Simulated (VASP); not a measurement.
A run of VASP 6.6.1:

The input POSCAR:

```
HfO2
1.0
    3.0959370320      0.0000000000      0.0000000000
   -1.5479685160      2.6811601182      0.0000000000
    0.0000000000      0.0000000000     29.6840926408
Hf O
1 2
Direct
    0.3333333333      0.6666666667      0.3031926934
    0.6666666667      0.3333333333      0.3420375765
    0.6666666667      0.3333333333      0.2643478104
```

Contents of INCAR.step1:

```
PREC = Accurate
ENCUT = 520
EDIFF = 1E-5
ISMEAR = 0
SIGMA = 0.01
LREAL = F
LASPH = T
NELM = 80
ALGO = Normal
ISIF = 2
LWAVE = T
LCHARG = F
LDIPOL = T
IDIPOL = 3
DIPOL = 0.5 0.5 0.303
GGA = PE
NBANDS = 18
```

INCAR.step2

```
PREC = Accurate
ENCUT = 520
EDIFF = 1E-7
ISMEAR = 0
SIGMA = 0.01
LREAL = F
LASPH = T
NELM = 80
ALGO = Normal
ISIF = 2
LWAVE = F
LCHARG = F
LDIPOL = T
IDIPOL = 3
DIPOL = 0.5 0.5 0.303
GGA = PE
LHFCALC = T
HFSCREEN = 0.2079
PRECFOCK = Normal
ISTART = 1
NBANDS = 18
```

KPOINTS

```
Automatic mesh
0
Gamma
  6 6 1
```

Potentials or basis: VASP PAW PBE potentials, release 64 (Hf_pv, O).

Run with:

```console
$ cat potpaw_PBE.64/Hf_pv/POTCAR potpaw_PBE.64/O/POTCAR > POTCAR
$ cp INCAR.step1 INCAR
$ mpirun -np 1 vasp_std > vasp.out
$ cp INCAR.step2 INCAR
$ mpirun -np 1 vasp_std > vasp.out
```

Hardware: 1 thread of Intel(R) Xeon(R) 6975P-C (Granite Rapids) (shared host).

Estimate the wall time of this run.

Run time: 21 min on 1 thread of Intel(R) Xeon(R) 6975P-C (Granite Rapids), with other jobs on the host, peak memory 0.5 GiB. Counts: k points 7.
